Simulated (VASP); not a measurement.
Write the native input for VASP 6.6.1 that does the following.

| Quantity | Value |
| --- | --- |
| Task | single point |
| Functional | PBE |
| Potentials or basis | VASP PAW PBE potentials, release 64 (Si) |
| Cutoff | 500 eV |
| k mesh | 8 × 8 × 8 |
| Occupations | gaussian, width 0.02 eV |
| Spin | collinear spin |
| Starting moments | [0.2, 0.2] μB |
| Dipole correction | no |
| Further INCAR settings | ALGO = Normal; EDIFF = 1e-06; NBANDS = 15 |

The structure of Si lies in POSCAR:

```
Si
1.0
    0.0000000000      2.7350468774      2.7350468774
    2.7350468774      0.0000000000      2.7350468774
    2.7350468774      2.7350468774      0.0000000000
Si
2
Direct
    0.7500000000      0.7500000000      0.7500000000
    0.5000000000      0.5000000000      0.5000000000
```

One way to write it, as run:

INCAR

```
  ALGO = Normal
  EDIFF = 1E-6
  ENCUT = 500
  GGA = PE
  GGA_COMPAT = False
  ISIF = 2
  ISMEAR = 0
  ISPIN = 2
  LASPH = True
  LCHARG = False
  LORBIT = 11
  LREAL = False
  LWAVE = False
  MAGMOM = 0.2 0.2
  NBANDS = 15
  NELM = 200
  PREC = Accurate
  SIGMA = 0.02
```

KPOINTS

```
k-points
0
Gamma
  8 8 8
```

Potentials or basis: VASP PAW PBE potentials, release 64 (Si).

The run is started by

```sh
$ cat potpaw_PBE.64/Si/POTCAR > POTCAR
$ mpirun -np 1 vasp_std > vasp.out
```

Results of the run:

```json
{"Pressure": "-0.1 GPa", "Band gap on the k mesh": "0.65 eV (least direct gap 2.56 eV)", "Net moment": "0.00 μB per cell", "Valence electrons inside the program's atomic spheres": "Si 1.68"}
```

It took 33 s on 1 thread of Intel(R) Xeon(R) Processor (Emerald Rapids), on a shared host, peak memory 0.17 GiB.
